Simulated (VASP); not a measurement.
# TiO2 (I4_1/amd) in VASP: notebook, part 2 of 3

VASP 6.6.1. The steps go on from the part before.

## 4. Single point, PBE (11.32 Å³/atom)

This run uses another cell than the first one, of 11.32 Å³/atom.

INCAR

```
PREC     = Accurate       # precision mode
ENCUT    = 600            # plane-wave cutoff, eV
EDIFF    = 1E-6           # SCF threshold, eV
ISMEAR   = 0              # smearing method
SIGMA    = 0.02           # smearing width, eV
LREAL    = F              # projectors in reciprocal space
LASPH    = T              # aspherical terms in the spheres
NELM     = 120            # most SCF steps
ALGO     = Normal         # electronic algorithm
ISIF     = 2              # what is computed and relaxed
LWAVE    = F              # write WAVECAR
LCHARG   = F              # write CHGCAR
GGA      = PE             # functional
NBANDS   = 33             # bands
GGA_COMPAT= F
```

KPOINTS

```
Automatic mesh
0
Gamma
  10 10 10
```

POSCAR

```
TiO2
1.0
   -1.8907166290      1.8907166290      4.7479937420
    1.8907166290     -1.8907166290      4.7479937420
    1.8907166290      1.8907166290     -4.7479937420
Ti O
2 4
Direct
    0.0000000000      0.0000000000      0.0000000000
    0.7500000000      0.2500000000      0.5000000000
    0.2090532977      0.2090532977      0.0000000000
    0.9590532977      0.4590532977      0.5000000000
    0.5409467023      0.0409467023      0.5000000000
    0.7909467023      0.7909467023      0.0000000000
```

Potentials or basis: VASP PAW PBE potentials, release 64 (Ti_sv, O).

The run is started by

```sh
$ cat potpaw_PBE.64/Ti_sv/POTCAR potpaw_PBE.64/O/POTCAR > POTCAR
$ mpirun -np 1 vasp_std > vasp.out
```

OUTCAR:

```text
PREC = Accurate
   ENCUT = 600
   EDIFF = 1E-6
   ISMEAR = 0
   LREAL = F
   LASPH = T
   NELM = 120
   ISIF = 2
   GGA = PE

 ion  position               nearest neighbor table
   1  0.000  0.000  0.000-   5 1.93   4 1.93   5 1.93   4 1.93   3 1.99   6 1.99
   2  0.750  0.250  0.500-   6 1.93   3 1.93   6 1.93   3 1.93   4 1.99   5 1.99
   3  0.209  0.209  0.000-   2 1.93   2 1.93   1 1.99
   4  0.959  0.459  0.500-   1 1.93   1 1.93   2 1.99
   5  0.541  0.041  0.500-   1 1.93   1 1.93   2 1.99
   6  0.791  0.791  0.000-   2 1.93   2 1.93   1 1.99

  LATTYP: Found a body centered tetragonal cell.
 ALAT       =     3.7814332580
 C/A-ratio  =     2.5112138272

  Lattice vectors:

 A1 = (  -1.8907166290,   1.8907166290,   4.7479937420)
 A2 = (   1.8907166290,  -1.8907166290,   4.7479937420)
 A3 = (   1.8907166290,   1.8907166290,  -4.7479937420)

Analysis of symmetry for initial positions (statically):
=====================================================================
 Subroutine PRICEL returns:
 Original cell was already a primitive cell.

 Routine SETGRP: Setting up the symmetry group for a
 body centered tetragonal supercell.

 Subroutine GETGRP returns: Found 16 space group operations
 (whereof  8 operations were pure point group operations)
 out of a pool of 16 trial point group operations.

The static configuration has the point symmetry D_2d.
 The point group associated with its full space group is D_4h.

Analysis of symmetry for dynamics (positions and initial velocities):
=====================================================================
 Subroutine PRICEL returns:
 Original cell was already a primitive cell.

 Routine SETGRP: Setting up the symmetry group for a
 body centered tetragonal supercell.

 Subroutine GETGRP returns: Found 16 space group operations
 (whereof  8 operations were pure point group operations)
 out of a pool of 16 trial point group operations.

The dynamic configuration has the point symmetry D_2d.
 The point group associated with its full space group is D_4h.

 Subroutine INISYM returns: Found 16 space group operations
 (whereof  8 operations are pure point group operations),
 and found     1 'primitive' translations

----------------------------------------------------------------------------------------

                                     Primitive cell

  volume of cell :      67.8927

  direct lattice vectors                    reciprocal lattice vectors
    -1.890716629  1.890716629  4.747993742     0.000000000  0.264449993  0.105307637
     1.890716629 -1.890716629  4.747993742     0.264449993  0.000000000  0.105307637
     1.890716629  1.890716629 -4.747993742     0.264449993  0.264449993  0.000000000

  length of vectors
     5.449134180  5.449134180  5.449134180     0.284646267  0.284646267  0.373988767

  position of ions in fractional coordinates (direct lattice)
     0.000000000  0.000000000  0.000000000
     0.750000000  0.250000000  0.500000000
     0.209053298  0.209053298  0.000000000
     0.959053298  0.459053298  0.500000000
     0.540946702  0.040946702  0.500000000
     0.790946702  0.790946702  0.000000000

  ion indices of the primitive-cell ions
   primitive index   ion index
                 1           1
[... 34 lines left out ...]
  0.000000  0.000000  0.000000      1.000000
  0.100000 -0.000000  0.000000      8.000000
  0.200000 -0.000000  0.000000      8.000000
  0.300000  0.000000 -0.000000      8.000000
  0.400000  0.000000  0.000000      8.000000
  0.500000  0.000000 -0.000000      4.000000
[... 16 lines left out ...]
  0.300000  0.300000 -0.000000      8.000000
  0.400000  0.300000 -0.000000     16.000000
 [... further k-points ...]
   k-points           NKPTS =    102   k-points in BZ     NKDIM =    102   number of bands    NBANDS=     33
   number of dos      NEDOS =    301   number of ions     NIONS =      6
   total plane-waves  NPLWV = 110592
   dimension x,y,z NGX =    48 NGY =   48 NGZ =   48
   dimension x,y,z NGXF=    96 NGYF=   96 NGZF=   96
   ions per type =               2   4
   NGX,Y,Z   is equivalent  to a cutoff of  14.64, 14.64, 14.64 a.u.
   NGXF,Y,Z  is equivalent  to a cutoff of  29.29, 29.29, 29.29 a.u.
 SYSTEM =  unknown system
   PREC   = accura    normal or accurate (medium, high low for compatibility)
   ISTART =      0    job   : 0-new  1-cont  2-samecut
   ICHARG =      2    charge: 1-file 2-atom 10-const
   ISPIN  =      1    spin polarized calculation?
   LNONCOLLINEAR =      F non collinear calculations
   LSORBIT =      F    spin-orbit coupling
   LASPH  =      T    aspherical Exc in radial PAW
   ENCUT  =  600.0 eV  44.10 Ry    6.64 a.u.  10.88 10.88 10.88*2*pi/ulx,y,z
   NELM   =    120;   NELMIN=  2; NELMDL= -5     # of ELM steps
   EDIFF  = 0.1E-05   stopping-criterion for ELM
   LREAL  =      F    real-space projection
   EDIFFG = 0.1E-04   stopping-criterion for IOM
   NSW    =      0    number of steps for IOM
   IBRION =     -1    ionic relax: 0-MD 1-quasi-New 2-CG
   NFREE  =      0    steps in history (QN), initial steepest desc. (CG)
   ISIF   =      2    stress and relaxation
   ISYM   =      2    0-nonsym 1-usesym 2-fastsym
   POTIM  = 0.5000    time-step for ionic-motion
   TEBEG  =    0.0;   TEEND  =   0.0 temperature during run
   PSTRESS=    0.0 pullay stress
   NELECT =      48.0000    total number of electrons
   NUPDOWN=      -1.0000    fix difference up-down
   EMIN   =  10.00;   EMAX   =-10.00  energy-range for DOS
   EFERMI =   0.00;   METHOD = LEGACY
   ISMEAR =     0;   SIGMA  =   0.02  broadening in eV -4-tet -1-fermi 0-gaus
   EFERMI_NEDOS =   21; number of points for ismear=-14 and -15
   IALGO  =     38    algorithm
   IMIX   =      4    mixing-type and parameters
     AMIX     =   0.40;   BMIX     =  1.00
     AMIX_MAG =   1.60;   BMIX_MAG =  1.00
  volume/ion in A,a.u.               =      11.32        76.36
  Fermi-wavevector in a.u.,A,eV,Ry     =   1.458414  2.756003 28.939213  2.126972
  Thomas-Fermi vector in A             =   2.575101
   LORBIT       =      0    0 simple, 1 ext, 2 COOP (PROOUT), +10 PAW based schemes
   GGA     = PE    functional components
   LHFCALC =     F    Hartree Fock is set to
   AEXX    =    0.0000 exact exchange contribution
   IVDW    =     0    specifies the selected vdW correction
   LEPSILON=     F    determine dielectric tensor
   LRPA    =     F    only Hartree local field effects (RPA)
 non-spin polarized calculation
 Gauss-broadening in eV      SIGMA  =   0.02
  energy-cutoff  :      600.00
  volume of cell :       67.89
 maximum number of plane-waves:      2292
 NGX is ok and might be reduce to    48

 number of electron      47.9999997 magnetization

 Free energy of the ion-electron system (eV)
  ---------------------------------------------------
  ext. energy  EPLUGINS =         0.00000000
  ---------------------------------------------------
  free energy    TOTEN  =       -53.82804929 eV

  energy without entropy =      -53.82804929  energy(sigma->0) =      -53.82804929

 E-fermi :   3.6898     XC(G=0): -10.7590

 val. band max:        3.4414579852   @ k =  -0.4000   0.4000   0.0000
 cond. band min:       5.5310085155   @ k =   0.0000   0.0000   0.0000
 fundamental gap:      2.0895505303
 Fermi energy:         3.6898082289

 k-point     1 :       0.0000    0.0000    0.0000
  band No.  band energies     occupation
      1     -52.9615      2.00000
      2     -52.9000      2.00000
      3     -29.4283      2.00000
      4     -29.1889      2.00000
      5     -29.1889      2.00000
      6     -29.1162      2.00000
[... 853 lines left out ...]
     32       9.9601      0.00000
     33      10.8408      0.00000

 [... further k-points ...]

------------------------ aborting loop because EDIFF is reached ----------------------------------------

  FORCE on cell =-STRESS in cart. coord.  units (eV):
  Direction    XX          YY          ZZ          XY          YZ          ZX
  --------------------------------------------------------------------------------------
  -------------------------------------------------------------------------------------
  Total        2.5183263      2.5183263      2.5402360      0.0000000      0.0000000      0.0000000
  in kB       59.4291570     59.4291570     59.9461965      0.0000000      0.0000000      0.0000000
  external PRESSURE =      59.6015035 kB  Pullay stress =       0.0000000 kB

 VOLUME and BASIS-vectors are now :
 -----------------------------------------------------------------------------
  energy-cutoff  :      600.00
  volume of cell :       67.89
      direct lattice vectors                 reciprocal lattice vectors
    -1.890716629  1.890716629  4.747993742     0.000000000  0.264449993  0.105307637
     1.890716629 -1.890716629  4.747993742     0.264449993  0.000000000  0.105307637
     1.890716629  1.890716629 -4.747993742     0.264449993  0.264449993  0.000000000

 POSITION                                       TOTAL-FORCE (eV/Angst)
 -----------------------------------------------------------------------------------
      0.00000      0.00000      0.00000         0.000000      0.000000     -0.000000
      0.00000      1.89072      2.37400         0.000000      0.000000      0.000000
      0.00000      0.00000      1.98517        -0.000000     -0.000000      0.018155
      0.00000      1.89072      4.35916         0.000000      0.000000      0.018155
     -0.00000      1.89072      0.38883        -0.000000     -0.000000     -0.018155
      0.00000      0.00000      7.51082         0.000000      0.000000     -0.018155
 -----------------------------------------------------------------------------------
    total drift:                               -0.000000      0.000000      0.000000

  FREE ENERGIE OF THE ION-ELECTRON SYSTEM (eV)
  ---------------------------------------------------
  free  energy   TOTEN  =       -53.8280492858 eV

  energy  without entropy=      -53.8280492858  energy(sigma->0) =      -53.82804929
```

Run time: 11 min. Hardware: 1 thread of Oxide Virtual Turin-like, shared host; peak memory 0.43 GiB.

Results:

- Free energy: -53.8280 eV
- Pressure: 6.0 GPa
- Largest force: 0.018 eV/Å
- Band gap on the k mesh: 2.09 eV (least direct gap 2.45 eV)

Forces on the atoms (eV/Å):
```
Ti   0.000  0.000  0.000
Ti   0.000  0.000  0.000
O    0.000  0.000  0.018
O    0.000  0.000  0.018
O    0.000  0.000 -0.018
O    0.000  0.000 -0.018
```

Caveat: the cell stands under pressure. A k mesh can miss the band edges.

[end of part 2 of 3]
